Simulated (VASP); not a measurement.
# In3Se (Amm2) in VASP: a series of runs

The runs below take In3Se through single point, with PBEsol+D3(BJ).

Program: VASP 6.6.1. These are calculated values, not measurements. Logs are shortened: lines on timing, memory, paths and dates and some standing lists are left out, and cuts for length are marked.

### 1 The cell of the first run

It takes space group Amm2 (No. 38, orthorhombic). Conventional cell: a = 4.588 Å, b = 6.488 Å, c = 6.488 Å, α = 90.00°, β = 90.00°, γ = 90.00°. Within 4.0 Å of In (site symmetry m) lie 4 Se at 3.03 to 3.52 Å and 8 In at 3.24 Å. Within 3.6 Å of In (site symmetry mm2) lie 3 Se at 2.74 to 3.28 Å and 8 In at 3.24 Å. Within 3.6 Å of Se (site symmetry mm2) lie 11 In at 2.74 to 3.52 Å.

### 2 Single point, PBEsol+D3(BJ) (all Se atoms moved -0.500 Å, as atom 4 along Cartesian [1 -1 0])

Input file INCAR:

```
ALGO     = Normal         # electronic algorithm
EDIFF    = 1E-6           # SCF threshold, eV
ENCUT    = 500            # plane-wave cutoff, eV
GGA      = PS             # functional
GGA_COMPAT= False        
ISIF     = 2              # what is computed and relaxed
ISMEAR   = 0              # smearing method
IVDW     = 12             # dispersion correction
LASPH    = True           # aspherical terms in the spheres
LCHARG   = False          # write CHGCAR
LREAL    = False          # projectors in reciprocal space
LWAVE    = False          # write WAVECAR
NBANDS   = 30             # bands
NELM     = 120            # most SCF steps
PREC     = Accurate       # precision mode
SIGMA    = 0.15           # smearing width, eV
```

Input file KPOINTS:

```
k-points
0
Gamma
  10 10 10
```

Input file POSCAR:

```
In3Se
1.0
    4.5878535042      0.0000000000      0.0000000000
    0.0000000000      4.5878535042      0.0000000000
    0.0000000000      0.0000000000      4.5878535042
In Se
3 1
Direct
    0.0000000000      0.5000000000      0.5000000000
    0.5000000000      0.0000000000      0.5000000000
    0.5000000000      0.5000000000      0.0000000000
   -0.0770629207      0.0770629207      0.0000000000
```

Potentials or basis: VASP PAW PBE potentials, release 64 (In_d, Se).

Started as:

```sh
cat potpaw_PBE.64/In_d/POTCAR potpaw_PBE.64/Se/POTCAR > POTCAR
mpirun -np 1 vasp_std > vasp.out
```

OUTCAR:

```text
EDIFF = 1E-6
   ENCUT = 500
   GGA = PS
   ISIF = 2
   ISMEAR = 0
   IVDW = 12
   LASPH = True
   LREAL = False
   NELM = 120
   PREC = Accurate
 IVDW          = 12

 ion  position               nearest neighbor table
   1  0.000  0.500  0.500-   4 3.03   4 3.03   2 3.24   3 3.24   3 3.24   2 3.24   2 3.24   3 3.24
                             3 3.24   2 3.24
   2  0.500  0.000  0.500-   4 3.03   4 3.03   1 3.24   3 3.24   3 3.24   1 3.24   3 3.24   3 3.24
                             1 3.24   1 3.24
   3  0.500  0.500  0.000-   4 2.74   2 3.24   1 3.24   1 3.24   2 3.24   2 3.24   2 3.24   1 3.24
                             1 3.24   4 3.28   4 3.28
   4  0.923  0.077  0.000-   3 2.74   2 3.03   1 3.03   1 3.03   2 3.03   3 3.28   3 3.28

  LATTYP: Found a simple cubic cell.
 ALAT       =     4.5878535042

  Lattice vectors:

 A1 = (   4.5878535042,   0.0000000000,   0.0000000000)
 A2 = (   0.0000000000,   4.5878535042,   0.0000000000)
 A3 = (   0.0000000000,   0.0000000000,   4.5878535042)

Analysis of symmetry for initial positions (statically):
=====================================================================
 Subroutine PRICEL returns:
 Original cell was already a primitive cell.

 Routine SETGRP: Setting up the symmetry group for a
 simple cubic supercell.

 Subroutine GETGRP returns: Found  4 space group operations
 (whereof  4 operations were pure point group operations)
 out of a pool of 48 trial point group operations.

The static configuration has the point symmetry C_2v.

Analysis of symmetry for dynamics (positions and initial velocities):
=====================================================================
 Subroutine PRICEL returns:
 Original cell was already a primitive cell.

 Routine SETGRP: Setting up the symmetry group for a
 simple cubic supercell.

 Subroutine GETGRP returns: Found  4 space group operations
 (whereof  4 operations were pure point group operations)
 out of a pool of 48 trial point group operations.

The dynamic configuration has the point symmetry C_2v.

 Subroutine INISYM returns: Found  4 space group operations
 (whereof  4 operations are pure point group operations),
 and found     1 'primitive' translations

----------------------------------------------------------------------------------------

                                     Primitive cell

  volume of cell :      96.5670

  direct lattice vectors                    reciprocal lattice vectors
     4.587853504  0.000000000  0.000000000     0.217966855  0.000000000  0.000000000
     0.000000000  4.587853504  0.000000000     0.000000000  0.217966855  0.000000000
     0.000000000  0.000000000  4.587853504     0.000000000  0.000000000  0.217966855

  length of vectors
     4.587853504  4.587853504  4.587853504     0.217966855  0.217966855  0.217966855

  position of ions in fractional coordinates (direct lattice)
     0.000000000  0.500000000  0.500000000
     0.500000000  0.000000000  0.500000000
     0.500000000  0.500000000  0.000000000
     0.922937079  0.077062921  0.000000000

  ion indices of the primitive-cell ions
   primitive index   ion index
                 1           1
                 2           2
                 3           3
                 4           4

----------------------------------------------------------------------------------------

 KPOINTS: k-points

Automatic generation of k-mesh.
 Grid dimensions read from file:
 generate k-points for:   10   10   10

 Generating k-lattice:

  Cartesian coordinates                     Fractional coordinates (reciprocal lattice)
     0.021796686  0.000000000  0.000000000     0.100000000  0.000000000  0.000000000
     0.000000000  0.021796686  0.000000000     0.000000000  0.100000000  0.000000000
     0.000000000  0.000000000  0.021796686     0.000000000  0.000000000  0.100000000

  Length of vectors
     0.021796686  0.021796686  0.021796686

  Shift w.r.t. Gamma in fractional coordinates (k-lattice)
     0.000000000  0.000000000  0.000000000

 Subroutine IBZKPT returns following result:
 ===========================================

 Found    186 irreducible k-points:

 Following reciprocal coordinates:
            Coordinates               Weight
  0.000000  0.000000  0.000000      1.000000
  0.100000  0.000000  0.000000      4.000000
  0.000000  0.000000  0.100000      2.000000
  0.200000  0.000000  0.000000      4.000000
  0.000000  0.000000  0.200000      2.000000
  0.300000  0.000000  0.000000      4.000000
[... 16 lines left out ...]
  0.400000  0.100000  0.000000      4.000000
  0.000000  0.400000  0.100000      8.000000
 [... further k-points ...]
   k-points           NKPTS =    186   k-points in BZ     NKDIM =    186   number of bands    NBANDS=     30
   number of dos      NEDOS =    301   number of ions     NIONS =      4
   total plane-waves  NPLWV =  46656
   dimension x,y,z NGX =    36 NGY =   36 NGZ =   36
   dimension x,y,z NGXF=    72 NGYF=   72 NGZF=   72
   ions per type =               3   1
   NGX,Y,Z   is equivalent  to a cutoff of  13.04, 13.04, 13.04 a.u.
   NGXF,Y,Z  is equivalent  to a cutoff of  26.09, 26.09, 26.09 a.u.
 SYSTEM =  unknown system
   PREC   = accura    normal or accurate (medium, high low for compatibility)
   ISTART =      0    job   : 0-new  1-cont  2-samecut
   ICHARG =      2    charge: 1-file 2-atom 10-const
   ISPIN  =      1    spin polarized calculation?
   LNONCOLLINEAR =      F non collinear calculations
   LSORBIT =      F    spin-orbit coupling
   LASPH  =      T    aspherical Exc in radial PAW
   ENCUT  =  500.0 eV  36.75 Ry    6.06 a.u.   8.36  8.36  8.36*2*pi/ulx,y,z
   NELM   =    120;   NELMIN=  2; NELMDL= -5     # of ELM steps
   EDIFF  = 0.1E-05   stopping-criterion for ELM
   LREAL  =      F    real-space projection
   EDIFFG = 0.1E-04   stopping-criterion for IOM
   NSW    =      0    number of steps for IOM
   IBRION =     -1    ionic relax: 0-MD 1-quasi-New 2-CG
   NFREE  =      0    steps in history (QN), initial steepest desc. (CG)
   ISIF   =      2    stress and relaxation
   ISYM   =      2    0-nonsym 1-usesym 2-fastsym
   POTIM  = 0.5000    time-step for ionic-motion
   TEBEG  =    0.0;   TEEND  =   0.0 temperature during run
   PSTRESS=    0.0 pullay stress
   NELECT =      45.0000    total number of electrons
   NUPDOWN=      -1.0000    fix difference up-down
   EMIN   =  10.00;   EMAX   =-10.00  energy-range for DOS
   EFERMI =   0.00;   METHOD = LEGACY
   ISMEAR =     0;   SIGMA  =   0.15  broadening in eV -4-tet -1-fermi 0-gaus
   EFERMI_NEDOS =   21; number of points for ismear=-14 and -15
   IALGO  =     38    algorithm
   IMIX   =      4    mixing-type and parameters
     AMIX     =   0.40;   BMIX     =  1.00
     AMIX_MAG =   1.60;   BMIX_MAG =  1.00
  volume/ion in A,a.u.               =      24.14       162.92
  Fermi-wavevector in a.u.,A,eV,Ry     =   1.269218  2.398474 21.917810  1.610914
  Thomas-Fermi vector in A             =   2.402271
   LORBIT       =      0    0 simple, 1 ext, 2 COOP (PROOUT), +10 PAW based schemes
   GGA     = PS    functional components
   LHFCALC =     F    Hartree Fock is set to
   AEXX    =    0.0000 exact exchange contribution
   IVDW    =    12    specifies the selected vdW correction
   LEPSILON=     F    determine dielectric tensor
   LRPA    =     F    only Hartree local field effects (RPA)
 non-spin polarized calculation
 Gauss-broadening in eV      SIGMA  =   0.15
  energy-cutoff  :      500.00
  volume of cell :       96.57
 maximum number of plane-waves:      2477
 NGX is ok and might be reduce to    36
   NGX = 17   NGY = 17   NGZ = 17

 number of electron      44.9999974 magnetization

 Free energy of the ion-electron system (eV)
  ---------------------------------------------------
  ext. energy  EPLUGINS =         0.00000000
  ---------------------------------------------------
  free energy    TOTEN  =       -13.10391329 eV

  energy without entropy =      -13.08574743  energy(sigma->0) =      -13.09483036

 E-fermi :   7.3613     XC(G=0): -10.5190

 val. band max:        7.3570391601   @ k =   0.0000   0.2000   0.2000
 cond. band min:       7.3654272178   @ k =  -0.1000   0.2000   0.1000
 fundamental gap:      0.0083880578
 Fermi energy:         7.3613461406

 k-point     1 :       0.0000    0.0000    0.0000
  band No.  band energies     occupation
      1      -7.6559      2.00000
      2      -7.5464      2.00000
      3      -7.5378      2.00000
      4      -7.5249      2.00000
      5      -7.3888      2.00000
      6      -7.3618      2.00000
[... 22 lines left out ...]
     29      12.8145      0.00000
     30      14.1468      0.00000

 k-point     2 :       0.1000    0.0000    0.0000
  band No.  band energies     occupation
      1      -7.6432      2.00000
      2      -7.5410      2.00000
      3      -7.5280      2.00000
      4      -7.5126      2.00000
      5      -7.3855      2.00000
      6      -7.3542      2.00000
[... 22 lines left out ...]
     29      13.1138      0.00000
     30      14.2152      0.00000

 k-point     3 :       0.0000    0.0000    0.1000
  band No.  band energies     occupation
      1      -7.6442      2.00000
      2      -7.5328      2.00000
      3      -7.5250      2.00000
      4      -7.5211      2.00000
      5      -7.3797      2.00000
      6      -7.3600      2.00000
[... 22 lines left out ...]
     29      13.1042      0.00000
     30      14.0778      0.00000

 k-point     4 :       0.2000    0.0000    0.0000
  band No.  band energies     occupation
      1      -7.6080      2.00000
      2      -7.5327      2.00000
      3      -7.4924      2.00000
      4      -7.4773      2.00000
      5      -7.3780      2.00000
      6      -7.3304      2.00000
[... 616 lines left out ...]
     29      13.7062      0.00000
     30      14.2185      0.00000

 k-point    23 :       0.4000    0.1000    0.0000
  band No.  band energies     occupation
      1      -7.5137      2.00000
      2      -7.5033      2.00000
      3      -7.3671      2.00000
      4      -7.3608      2.00000
      5      -7.3396      2.00000
      6      -7.2636      2.00000
[... 22 lines left out ...]
     29      13.0105      0.00000
     30      13.4918      0.00000

 k-point    24 :       0.0000    0.4000    0.1000
  band No.  band energies     occupation
      1      -7.5158      2.00000
      2      -7.4977      2.00000
      3      -7.3859      2.00000
      4      -7.3608      2.00000
      5      -7.3375      2.00000
      6      -7.2640      2.00000
[... 22 lines left out ...]
     29      13.0783      0.00000
     30      13.5423      0.00000

 [... further k-points ...]

------------------------ aborting loop because EDIFF is reached ----------------------------------------

 Edisp (eV)   -1.48037

 E8    (eV) :    -1.0422

  FORCE on cell =-STRESS in cart. coord.  units (eV):
  Direction    XX          YY          ZZ          XY          YZ          ZX
  --------------------------------------------------------------------------------------
  -------------------------------------------------------------------------------------
  Total       0.82767     0.82767     1.20903     0.01859     0.00000     0.00000
  in kB      13.73210    13.73210    20.05942     0.30850     0.00000     0.00000
  external pressure =       15.84 kB  Pullay stress =        0.00 kB

 VOLUME and BASIS-vectors are now :
 -----------------------------------------------------------------------------
  energy-cutoff  :      500.00
  volume of cell :       96.57
      direct lattice vectors                 reciprocal lattice vectors
     4.587853504  0.000000000  0.000000000     0.217966855  0.000000000  0.000000000
     0.000000000  4.587853504  0.000000000     0.000000000  0.217966855  0.000000000
     0.000000000  0.000000000  4.587853504     0.000000000  0.000000000  0.217966855

 POSITION                                       TOTAL-FORCE (eV/Angst)
 -----------------------------------------------------------------------------------
      0.00000      2.29393      2.29393         0.346103      0.275982      0.000000
      2.29393      0.00000      2.29393        -0.275982     -0.346103      0.000000
      2.29393      2.29393      0.00000        -0.508607      0.508607      0.000000
      4.23430      0.35355      0.00000         0.438487     -0.438487      0.000000
 -----------------------------------------------------------------------------------
    total drift:                                0.000038     -0.000038      0.000000

  FREE ENERGIE OF THE ION-ELECTRON SYSTEM (eV)
  ---------------------------------------------------
  free  energy   TOTEN  =       -14.5842843975 eV

  energy  without entropy=      -14.5661185299  energy(sigma->0) =      -14.57520146
```

Wall time 9.5 min (1 thread of Oxide Virtual Turin-like, shared host); peak memory 0.49 GiB.

What came out:

* Free energy: -14.5843 eV
* Pressure: 1.6 GPa
* Largest force: 0.719 eV/Å
* Band gap on the k mesh: zero (an odd number of electrons rules out a gap without spin polarisation)
* Dispersion energy per atom: -0.370 eV

Forces in eV/Å, atoms in the order of the input:
```
In   0.346  0.276  0.000
In  -0.276 -0.346  0.000
In  -0.509  0.509  0.000
Se   0.438 -0.438  0.000
```

Caveat: the cell differs from its parent crystal (all Se atoms moved -0.500 Å, as atom 4 along Cartesian [1 -1 0]); the PAW data sets were made with another functional, which shifts forces and pressure a little; spin-orbit coupling is left out, which moves the levels of the heavy elements.

(Part 1 of 2 ends here.)
